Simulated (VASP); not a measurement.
Wanted: the native input for a VASP 6.6.1 run.

```
Task                   : single point
Functional             : PBE
Potentials or basis    : VASP PAW PBE potentials, release 64 (Si, W_sv)
Cutoff                 : 400 eV
k mesh                 : 8 × 8 × 1, shifted
Occupations            : gaussian, width 0.1 eV
Spin                   : no spin polarisation
Dipole correction      : yes
Further INCAR settings : ALGO = Normal; EDIFF = 1e-06; NBANDS = 33; NELMDL = -8
```

The structure of Si5W2 lies in POSCAR:

```
Si5W2
1.0
    3.2292919635      0.0000000000      0.0000000000
    0.0000000000      3.2292919635      0.0000000000
    0.0000000000      0.0000000000     21.9372962601
Si W
5 2
Direct
    0.0000000000      0.0000000000      0.1823378758
    0.0000000000      0.0000000000      0.3009901014
    0.5000000000      0.5000000000      0.3590107496
    0.5000000000      0.5000000000      0.4757786072
    0.5000000000      0.5000000000      0.5829285063
    0.5000000000      0.5000000000      0.2416639886
    0.0000000000      0.0000000000      0.4178382285
```

One way to write it, as run:

INCAR

```
PREC = Accurate
ENCUT = 400
EDIFF = 1E-6
ISMEAR = 0
SIGMA = 0.1
LREAL = F
LASPH = T
NELM = 120
ALGO = Normal
ISIF = 2
LWAVE = F
LCHARG = F
LDIPOL = T
IDIPOL = 3
DIPOL = 0.5 0.5 0.366
GGA = PE
NBANDS = 33
GGA_COMPAT = F
NELMDL = -8
```

KPOINTS

```
Automatic mesh
0
Gamma
  8 8 1
  0.5 0.5 0
```

Potentials or basis: VASP PAW PBE potentials, release 64 (Si, W_sv).

Command:

```bash
$ cat potpaw_PBE.64/Si/POTCAR potpaw_PBE.64/W_sv/POTCAR > POTCAR
$ mpirun -np 1 vasp_std > vasp.out
```

Results of the run:

```json
{
  "Largest force": "0.851 eV/Å",
  "Band gap on the k mesh": "zero (bands 24 and 25 overlap by 0.39 eV)"
}
```

Caveat: spin-orbit coupling is left out, which moves the levels of the heavy elements.

Run time: 2.5 min on 1 thread of AMD EPYC (Zen 3), with other jobs on the host, peak memory 0.24 GiB.
